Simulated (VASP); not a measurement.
HfSiO4:

```
Hf Si O
1.0
     4.90705    0.00000    0.00000
     0.00000    4.90705    0.00000
     0.00000    0.00000    2.65970
Hf Si O
1 1 4
Cartesian
  2.4535 2.4535 0.0000
  0.0000 0.0000 1.3299
  1.4589 0.0000 0.0000
  3.4481 0.0000 0.0000
  0.0000 1.4589 0.0000
  0.0000 3.4481 0.0000
```

The cell was generated, and may not be a known phase.

* Program: VASP 6.6.1
* Task: relaxation of cell and atoms
* Functional: PBE
* Potentials or basis: VASP PAW PBE potentials, release 64 (Hf_pv, Si, O)
* Cutoff: 600 eV
* k mesh: 8 × 8 × 14
* Occupations: gaussian, width 0.1 eV
* Spin: no spin polarisation

At the start: pressure -2.2 GPa; volume 10.67 Å³/atom.

Where does the relaxation end?

Over 5 steps the energy falls by 2.6 meV/atom and the volume is 10.45 Å³/atom (-2.1 %); space group P4/mmm (No. 123, to 0.1 Å) before and after.

The path:
```
step  energy change (eV)  largest force (eV/Å)  pressure (GPa)  volume (Å³)
   1              0.0000                0.2240           -2.22        64.04
   2             -0.0153                0.0815           -0.15        62.68
   3             -0.0156                0.0464           -0.44        62.84
   4             -0.0154                0.0591            0.51        62.54
   5             -0.0159                0.0012            0.00        62.70
```

Final structure:
```yaml
crystal:
  lattice:
    - [4.88347, 0.00000, 0.00000]
    - [0.00000, 4.88347, 0.00000]
    - [0.00000, 0.00000, 2.62912]
  atoms:
    - { symbol: Hf, position: [0.50000, 0.50000, 0.00000] }
    - { symbol: Si, position: [0.00000, 0.00000, 0.50000] }
    - { symbol: O, position: [0.29910, 0.00000, 0.00000] }
    - { symbol: O, position: [0.70090, 0.00000, 0.00000] }
    - { symbol: O, position: [0.00000, 0.29910, 0.00000] }
    - { symbol: O, position: [0.00000, 0.70090, 0.00000] }
```

Timing: the PBE cell relaxation behind this (6 atoms in its input) took 14 min (wall time) on one MPI rank of Intel Xeon 8259CL. Command: `mpirun -np 1 vasp_std > vasp.out`. The host was shared with other jobs.
